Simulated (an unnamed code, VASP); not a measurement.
## Two plane-wave programs on Ti

```
Ti
1.0
     0.00000    1.92850    1.92850
     1.92850    0.00000    1.92850
     1.92850    1.92850    0.00000
Ti
1
Direct
  0.00000 0.00000 0.00000
```

Change from the starting cell: strain -0.050 along x and y, -0.050 along z, atoms carried along.

Alike in both runs: task single point; functional r2SCAN; k mesh 20 × 20 × 20; occupations gaussian, width 0.15 eV; no spin polarisation.

|  | VASP | unnamed code |
| --- | --- | --- |
| version | VASP 6.6.1 | unnamed code |
| potentials or method | VASP PAW PBE potentials, release 64 (Ti_sv) | scalar-relativistic, plane waves, PAW |
| plane-wave cutoff (eV) | 520 | 500 |
| valence electrons in the cell | 12 | 12 |

VASP gave:

| Quantity | Value |
| --- | --- |
| gap on the k mesh at the Fermi level (eV) | none |
| pressure (GPa) | 29.4 |

What did the unnamed code give for the same quantities?

gap on the k mesh at the Fermi level (eV): none; pressure (GPa): 28.8.

VASP's potentials were made for PBE, not for r2SCAN. A gap of «none» marks a metal or a gap that the smearing closes. Both programs put the cell under a high pressure, so it lies far from rest at this level.

How long it took:

- unnamed code: 5.5 s of wall time on 1 thread of an Arm Neoverse V1, started by `dft run input.yaml --threads 1 --pin off --max-ram 2560MiB --backend cpu --events-out ev --progress --plain --runs-dir out`.

Each run was timed once on a shared host, so it is rough. A run may also have computed things that aren't shown. The unnamed code was a development build.
